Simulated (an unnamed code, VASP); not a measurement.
One calculation of BaS, two programs

```
CELL_PARAMETERS angstrom
0.00000 3.51941 3.51941
3.51941 0.00000 3.51941
3.51941 3.51941 0.00000
ATOMIC_POSITIONS crystal
Ba 0.00000 0.00000 0.00000
S 0.25000 0.25000 0.25000
```

Alike in both runs: task single point; functional HSE06; k mesh 4 × 4 × 4; no spin polarisation.

|  | VASP | unnamed code |
| --- | --- | --- |
| version | VASP 6.6.1 | unnamed code |
| potentials or method | VASP PAW PBE potentials, release 64 (Ba_sv, S) | plane waves, PAW |
| plane-wave cutoff (eV) | 520 | 420 |
| occupations | gaussian, width 0.01 eV | fixed |
| valence electrons in the cell | 16 | 16 |

|  | VASP | unnamed code | unnamed code less VASP |
| --- | --- | --- | --- |
| gap on the k mesh at the Fermi level (eV) | 3.65 | 3.64 | -0.005 |
| pressure (GPa) | 0.2 | -0.2 | -0.39 |

The unnamed code's warnings: stress exchange threshold loose, stress scf threshold loose.

Spin-orbit coupling is off throughout.

Time and hardware:

- unnamed code: 15 s of wall time on 4 threads of an Arm Neoverse N1, started by `dft run input.yaml --threads 4 --pin off --max-ram 3686MiB --backend cpu --events-out ev --progress --plain --runs-dir out`.

Each time is that of a single run on a shared host, so it is rough. A time includes anything else that the run computed. The unnamed code was a development build.
